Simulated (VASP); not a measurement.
SiSbS3: single point with PBE

The system is SiSbS3.

```
Si Sb S
1.0
     3.94828    0.00000    0.00000
    -1.97414    3.41931    0.00000
     0.00000    0.00000    8.12918
Si Sb S
1 1 3
Cartesian
  0.0000 2.2795 0.0000
  0.0000 0.0000 4.0646
  1.9741 1.1398 2.4390
  1.9741 1.1398 5.6902
  0.0000 0.0000 0.0000
```

The cell was generated, and may not be a known phase.

```yaml
Program: VASP 6.6.1
Task: single point
Functional: PBE
Potentials_or_basis: VASP PAW PBE potentials, release 64 (Si, Sb, S)
Cutoff: 500 eV
k_mesh: 4 × 4 × 3
Occupations: gaussian, width 0.2 eV
Spin: no spin polarisation
```

```json
{"Pressure": "0.2 GPa", "Largest force": "0.008 eV/Å", "Band gap on the k mesh": "zero (an odd number of electrons rules out a gap without spin polarisation)"}
```

Forces on the atoms (eV/Å):
```
Si   0.000  0.000  0.000
Sb   0.000  0.000  0.000
S    0.000  0.000  0.008
S    0.000  0.000 -0.008
S    0.000  0.000  0.000
```

Levels at points of the mesh, in eV from the Fermi level:
| k point | band 10 | band 11 | band 12 | band 13 | band 14 | band 15 | band 16 | band 17 | band 18 | band 19 |
| --- | --- | --- | --- | --- | --- | --- | --- | --- | --- | --- |
| (0.00, 0.00, 0.00) | -2.16 | -1.11 | -1.11 | -1.05 | -0.96 | 1.18 | 1.18 | 2.35 | 2.43 | 2.43 |
| (0.50, 0.00, 0.00) | -2.53 | -1.65 | -1.24 | -1.10 | -1.02 | 0.34 | 1.69 | 3.12 | 3.78 | 5.29 |

Run time: 28 s on 1 thread of Intel Xeon 8481C, with other jobs on the host, peak memory 0.22 GiB.

Caveat: the k points lie up to 0.46 Å⁻¹ apart, too coarse for converged energies and pressures of a metal; spin-orbit coupling is left out, which moves the levels of the heavy elements; an odd number of electrons without spin polarisation forces a metal; a magnetic or distorted state may lie lower.
